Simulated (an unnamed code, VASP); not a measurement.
# WC2: VASP beside the unnamed code

```
W C
1.0
     3.33308    0.00000    0.00000
    -1.66654    2.88653    0.00000
     0.00000    0.00000    2.79875
W C
1 2
Direct
  0.00000 0.00000 0.00000
  0.33333 0.66667 0.50000
  0.66667 0.33333 0.50000
```

Alike in both runs: functional PBE; k mesh 15 × 15 × 16; occupations gaussian, width 0.1 eV; no spin polarisation.

The unnamed code relaxed the structure, and its values are those at the end. VASP's run is a single point on that final structure, the one shown.

|  | VASP | unnamed code |
| --- | --- | --- |
| version | VASP 6.6.1 | unnamed code |
| potentials or method | VASP PAW PBE potentials, release 64 (W_sv, C_h) | scalar-relativistic, plane waves, PAW |
| plane-wave cutoff (eV) | 1300 | 420 |
| valence electrons in the cell | 22 | 22 |

|  | VASP | unnamed code | unnamed code less VASP |
| --- | --- | --- | --- |
| gap on the k mesh at the Fermi level (eV) | none | none | - |
| pressure (GPa) | 0.9 | 0.0 | -0.89 |

A gap of «none» marks a metal or a gap that the smearing closes.

Spin-orbit coupling is off throughout.

How long it took:

|  | VASP | unnamed code |
| --- | --- | --- |
| wall time | not given | 83 s |
| run on | 1 core | 1 thread |
| processor | Intel Xeon 6975P-C (Granite Rapids) | not recorded |
| launch command | `mpirun -np 1 vasp_std > vasp.out` | `dft run input.yaml --threads 1 --pin off --max-ram 2560MiB --backend cpu --events-out ev --progress --plain --runs-dir out` |

Each time is that of a single run on a shared host, so it is rough. The unnamed code's time covers its whole relaxation, of 8 steps. The unnamed code was a development build.
